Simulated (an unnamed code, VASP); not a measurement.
# Sb in VASP and in the unnamed code

INCAR

```
  PREC = Accurate
  ENCUT = 520
  EDIFF = 1E-6
  ISMEAR = -1
  SIGMA = 0.1
  LREAL = F
  LASPH = T
  NELM = 60
  ALGO = Normal
  ISIF = 2
  LWAVE = F
  LCHARG = F
  GGA = CA
  NBANDS = 18
```

File KPOINTS:

```
Automatic mesh
0
Gamma
  13 13 4
```

The input POSCAR:

```
Sb
1.0
    3.1351494835      0.0000000000      0.0000000000
   -1.5675747417      2.7151190974      0.0000000000
    0.0000000000      0.0000000000     10.6160773464
Sb
4
Direct
    1.0000000000      1.0000000000      1.0000000000
    1.0000000000      1.0000000000      0.5000000000
    0.3333333333      0.6666666667      0.2500000000
    0.6666666667      0.3333333333      0.7500000000
```

Input for the unnamed code:

```yaml
crystal:
  lattice:
    - [3.1351494835, 0.0, 0.0]
    - [-1.5675747417, 2.7151190974, 0.0]
    - [0.0, 0.0, 10.6160773464]
  atoms:
    - { symbol: Sb, position: [1.0, 1.0, 1.0] }
    - { symbol: Sb, position: [1.0, 1.0, 0.5] }
    - { symbol: Sb, position: [0.3333333333, 0.6666666667, 0.25] }
    - { symbol: Sb, position: [0.6666666667, 0.3333333333, 0.75] }
hamiltonian:
  xc: lda
  pseudopotentials:
    kind: paw
    paw:
      Sb: "pseudopotentials/Sb.paw"
basis:
  ecutwfc: 420
  fft_grid_basis: typed
kpoints:
  mp_grid: { grid: [13, 13, 4], shift: [0, 0, 0] }
magnetization:
  spin_polarized: false
scf:
  occupations: { method: fermi_dirac, width: 0.1 }
  lower_state_search: "off"
output:
  stress: true
```

Alike in both runs: task single point; functional LDA; k mesh 13 × 13 × 4; occupations fermi-dirac, width 0.1 eV; no spin polarisation.

|  | VASP | unnamed code |
| --- | --- | --- |
| version | VASP 6.6.1 | unnamed code |
| potentials or method | VASP PAW LDA potentials, release 64 (Sb), cutoff 520 eV | plane waves (420 eV) with PAW, scalar-relativistic |
| valence electrons in the cell | 20 | 60 |

```csv
,VASP,unnamed code,unnamed code less VASP
pressure (GPa),12.7,12.3,-0.40
"traceless stress, the component that is largest in VASP (GPa)",-1.05,-1.01,+0.041
```

LDA's correlation is that of Perdew and Zunger in VASP and of Perdew and Wang (1992) in the unnamed code. VASP's potentials hold 20 valence electrons a cell and the unnamed code's 60, so a difference there can come from the potentials and not from the codes.

Spin-orbit coupling is off throughout.

Cost of the runs:

- unnamed code: 4.5 s of wall time on 2 threads of an Arm Neoverse V1, started by `dft run input.yaml --threads 2 --pin off --max-ram 5120MiB --backend cpu --events-out ev --progress --plain --runs-dir out`.

Each time is that of a single run on a shared host, so it is rough. A run may also have computed things that aren't shown. The unnamed code was a development build. These times show the scale of the cost.
